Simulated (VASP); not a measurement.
**ZrAl14N16 (a cell with a defect): single point with PBE**

The system is ZrAl14N16 (a cell with a defect).

```xyz
31
Lattice="6.2595 0.0000 0.0000 -3.1298 5.4209 0.0000 0.0000 0.0000 10.0348" Properties=species:S:1:pos:R:3 pbc="T T T"
Zr    1.5277    0.9294    2.4693
N     1.6416    0.8637    4.4530
N    -0.1392    1.8919    1.7784
N     1.6257    0.8729    9.5618
N     0.0272    1.7957    7.5901
N     0.0043    3.7477    4.3539
N    -1.5972    4.3990    1.8741
N     0.0168    3.6973    9.4460
N    -1.5431    4.5104    6.9425
N     4.5848    0.8397    4.3540
N     3.2200    1.9009    1.8741
N     4.6347    0.8541    9.4461
N     3.1506    1.7984    6.9425
N     3.1414    3.6118    4.4863
N     1.5951    4.5045    1.9095
N     3.1393    3.6129    9.3799
N     1.5770    4.5149    6.9016
Al    1.5979    0.8889    7.5136
Al   -0.0196    1.8228    9.7041
Al   -0.0073    3.6092    2.5512
Al   -1.5076    4.5162    4.9840
Al    0.0279    3.6210    7.4991
Al   -1.5524    4.4868    9.9936
Al    4.6990    0.9190    2.5513
Al    3.1633    1.7648    4.9840
Al    4.7064    0.8826    7.4991
Al    3.1663    1.8182    9.9937
Al    3.1187    3.6248    2.5655
Al    1.5243    4.5453    4.9361
Al    3.1377    3.6138    7.4386
Al    1.5710    4.5184   10.0299
```

```yaml
Program: VASP 6.6.1
Task: single point
Functional: PBE
Potentials_or_basis: VASP PAW PBE potentials, release 64 (Zr_sv, N, Al)
Cutoff: 520 eV
k_mesh: 1 × 1 × 1
Occupations: fermi-dirac, width 0.01 eV
Spin: no spin polarisation
```

| Item | Value |
| --- | --- |
| Largest force | 0.049 eV/Å |

Forces on the atoms (eV/Å):
```
Zr  -0.012  0.006 -0.018
N    0.010 -0.006  0.047
N   -0.023  0.013 -0.015
N    0.003 -0.002  0.002
N   -0.003  0.002 -0.008
N    0.003 -0.001  0.009
N   -0.002 -0.030 -0.008
N   -0.003 -0.002  0.000
N    0.001  0.000 -0.006
N    0.003 -0.002  0.009
N    0.025  0.016 -0.008
N    0.000  0.004 -0.001
N    0.000 -0.002 -0.006
N   -0.005  0.003  0.003
N    0.004 -0.002  0.000
N    0.003 -0.002  0.007
N    0.000  0.000 -0.007
Al   0.004 -0.005  0.000
Al   0.000  0.001  0.004
Al  -0.006  0.004 -0.011
Al  -0.005 -0.001  0.006
Al   0.000  0.004 -0.004
Al   0.004  0.003  0.004
Al  -0.006  0.007 -0.014
Al  -0.002  0.004  0.003
Al  -0.002 -0.001 -0.003
Al   0.000 -0.005  0.004
Al   0.000 -0.001 -0.012
Al   0.006 -0.005  0.018
Al   0.005 -0.002  0.000
Al  -0.001  0.002  0.005
```

Levels at points of the mesh, in eV from the Fermi level:
| k point | band 65 | band 66 | band 67 | band 68 | band 69 | band 70 | band 71 | band 72 |
| --- | --- | --- | --- | --- | --- | --- | --- | --- |
| (0.00, 0.00, 0.00) | -2.49 | -2.12 | -0.73 | -0.34 | 1.66 | 2.03 | 2.05 | 2.29 |

Run time: 76 s on 1 thread of Intel Xeon 8481C (shared host), peak memory 0.42 GiB.

Caveat: the k points lie up to 1.16 Å⁻¹ apart, too coarse for converged energies, forces and pressures; the cell carries a net charge on a neutralising background, which shifts energy and pressure; the cell is charged against a uniform background, so pressure and absolute levels hang on convention.
